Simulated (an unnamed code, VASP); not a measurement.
**One calculation of GaSi16, two programs**

```
Si Ga
1.0
     0.00000    5.43000    5.43000
     5.43000    0.00000    5.43000
     5.43000    5.43000    0.00000
Si Ga
16 1
Cartesian
  -0.0111 -0.0196 0.0130
  1.3602 1.3525 1.3272
  2.7322 2.7236 0.0126
  4.0764 4.0660 1.3563
  2.7644 -0.0510 2.6672
  4.1045 1.3521 4.0715
  5.4198 2.7231 2.7001
  6.7909 4.0386 4.0712
  -0.0437 2.7567 2.6670
  1.3607 4.0965 4.0710
  2.7330 5.4100 2.6990
  4.0466 6.7822 4.0707
  2.7645 2.7561 5.4750
  4.0754 4.0680 6.7857
  5.3871 5.3789 5.4747
  6.7912 6.7820 6.8150
  6.7903 6.7833 4.0705
```

Alike in both runs: functional LDA; k mesh 2 × 2 × 2; occupations fermi-dirac, width 0.02 eV; collinear spin.

The unnamed code relaxed the structure, and its values are those at the end. VASP's run is a single point on that final structure, the one shown.

|  | VASP | unnamed code |
| --- | --- | --- |
| version | VASP 6.6.1 | unnamed code |
| potentials or method | VASP PAW LDA potentials, release 64 (Si, Ga_d), cutoff 520 eV | scalar-relativistic, plane waves, PAW |
| valence electrons in the cell | 77 | 77 |

```tsv
	VASP	unnamed code	unnamed code less VASP
net moment per atom (μB)	0.00	0.00	0.000
```

LDA's correlation is that of Perdew and Zunger in VASP and of Perdew and Wang (1992) in the unnamed code. The unnamed code's warnings: seeded moment not kept.

The k mesh is coarse, so the values compare programs but aren't converged.

Cost of the runs:

- unnamed code: 46 s of wall time on 2 threads of an Arm Neoverse V2, started by `dft run input.yaml --threads 2 --pin off --max-ram 5120MiB --backend cpu --events-out ev --progress --plain --runs-dir out`.

Each time is that of a single run on a shared host, so it is rough. The unnamed code's time covers its whole relaxation, of 5 steps. The unnamed code was a development build. These times show the scale of the cost.
